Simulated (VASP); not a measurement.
# GeW4: single point with PBE

Crystal: GeW4.

```
Ge W
1.0
     4.79633    0.00000    0.00000
     0.00000    4.79633    0.00000
     0.00000    0.00000    4.79633
Ge W
1 4
Direct
  0.00000 0.00000 0.00000
  0.50000 0.50000 0.50000
  0.00000 0.50000 0.50000
  0.50000 0.00000 0.50000
  0.50000 0.50000 0.00000
```

The cell was generated, and may not be a known phase.

```json
{
 "Program": "VASP 6.6.1",
 "Task": "single point",
 "Functional": "PBE",
 "Potentials or basis": "VASP PAW PBE potentials, release 64 (Ge_d, W_sv)",
 "Cutoff": "500 eV",
 "k mesh": "4 × 4 × 4",
 "Occupations": "gaussian, width 0.1 eV",
 "Spin": "no spin polarisation"
}
```

```json
{
 "Pressure": "1.1 GPa",
 "Band gap on the k mesh": "zero (bands 35 and 36 overlap by 0.45 eV)"
}
```

Levels at points of the mesh, in eV from the Fermi level:
```
           k point  band 31  band 32  band 33  band 34  band 35  band 36  band 37  band 38  band 39  band 40
(0.00, 0.00, 0.00)    -0.95    -0.95    -0.95    -0.66     0.06     0.06     0.06     1.94     1.98     1.98
(0.50, 0.00, 0.00)    -1.32    -1.25    -1.21    -0.95    -0.95    -0.33     0.02     0.21     1.27     1.98
(0.50, 0.50, 0.00)    -1.59    -1.59    -1.55    -0.70    -0.07    -0.07     0.11     0.55     0.84     1.04
(0.50, 0.50, 0.50)    -1.12    -1.12    -0.11    -0.01    -0.01    -0.01     0.07     0.07     0.39     0.39
```

Wall time 38 s on 1 thread of Intel Xeon 8259CL, with other jobs on the host, peak memory 0.22 GiB.

Caveat: spin-orbit coupling is left out, which moves the levels of the heavy elements.
